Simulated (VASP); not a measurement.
GaAs: elastic constants with r2SCAN

The system is GaAs.

```xyz
2
Lattice="0.0000 2.7584 2.7584 2.7584 0.0000 2.7584 2.7584 2.7584 0.0000" Properties=species:S:1:pos:R:3 pbc="T T T"
Ga    0.0000    0.0000    0.0000
As    4.1376    4.1376    4.1376
```

- Program: VASP 6.6.1
- Task: elastic constants
- Functional: r2SCAN
- Potentials or basis: VASP PAW PBE potentials, release 64 (Ga_d, As)
- Cutoff: 600 eV
- k mesh: 8 × 8 × 8
- Occupations: gaussian, width 0.01 eV
- Spin: no spin polarisation
- Dipole correction: no
- Ions in elastic constants: relaxed
- Further INCAR settings: ALGO = Normal; EDIFF = 1e-08; IBRION = 6; POTIM = 0.015; NSW = 1; ISIF = 3

| Property | Result |
| --- | --- |
| Elastic constants C11, C12, C44 | 148, 81, 67 GPa |
| Voigt bulk modulus | 104 GPa |
| Highest phonon frequency at Γ, LO-TO splitting left out | 293 cm⁻¹ |

Phonon frequencies in cm⁻¹ (negative: imaginary):
| q point | frequencies |
| --- | --- |
| (0.000, 0.000, 0.000) | 0 0 0 293 293 293 |

Elastic tensor in Voigt notation (GPa, in the Cartesian axes of the cell as first typed):
```
148  81  81   0   0   0
 81 148  81   0   0   0
 81  81 148   0   0   0
  0   0   0  67   0   0
  0   0   0   0  67   0
  0   0   0   0   0  67
```

Clamped-ion elastic tensor (GPa):
```
148  81  81   0   0   0
 81 148  81   0   0   0
 81  81 148   0   0   0
  0   0   0 103   0   0
  0   0   0   0 103   0
  0   0   0   0   0 103
```

Run time: 2.1 h on 1 thread of Oxide Virtual Turin-like Processor, on a shared host, peak memory 0.32 GiB.

On the elastic constants: the cell is under a pressure of 7.1 GPa, the mean of the first three numbers on OUTCAR's first "in kB" line. By the convention of its IBRION = 6 tables, VASP leaves the pressure out of the nine constants of the upper-left block (C11, C12, …, C33). The slopes of stress against strain, which give the moduli and decide stability, include it. So 7.1 GPa was added to those nine, and the others, such as C44, are unchanged. That makes C11 148 GPa in place of 141, and the Voigt bulk modulus 104 GPa in place of 97.

Caveat: the cell is under stress, which shifts elastic constants; the PAW data sets were made with another functional, which shifts forces and pressure a little.
